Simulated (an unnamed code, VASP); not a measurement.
Ni: VASP beside the unnamed code

```
Ni
1.0
    -1.38372    1.38372    1.38372
     1.38372   -1.38372    1.38372
     1.38372    1.38372   -1.38372
Ni
1
Direct
  0.00000 0.00000 0.00000
```

Alike in both runs: task single point; functional PBEsol-based global hybrid with a share of 0.25 of exact exchange; k mesh 7 × 7 × 7; occupations fermi-dirac, width 0.05 eV; collinear spin.

|  | VASP | unnamed code |
| --- | --- | --- |
| version | VASP 6.6.1 | unnamed code |
| potentials or method | VASP PAW PBE potentials, release 64 (Ni_sv_GW) | unnamed-code PAW |
| plane-wave cutoff (eV) | 510 | 420 |
| valence electrons in the cell | 18 | 18 |

|  | VASP | unnamed code | unnamed code less VASP |
| --- | --- | --- | --- |
| gap on the k mesh at the Fermi level (eV) | none | none | - |
| net moment per atom (μB) | 0.53 | 0.53 | 0.000 |
| size of the moment on the site where the two differ most (μB) | 0.63 | 0.63 | -0.001 |

VASP's potentials were made for PBE, not for PBEsol-based global hybrid. Site moments also hang on the region over which each program counts them. A gap of «none» marks a metal or a gap that the smearing closes. The functional is the same, so the differences come from potentials, cutoffs and numerics.

The k mesh is coarse, so the values compare programs but aren't converged. Noted on the unnamed code's run: the magnetic or orbital state may not be the lowest.

Cost of the runs:

- unnamed code: 19 s of wall time on 1 NVIDIA H100 GPU, with 2 threads of an AMD EPYC 7R13 (Zen 3).

Each run was timed once on a shared host, so it is rough. A time includes anything else that the run computed. The unnamed code was a development build.
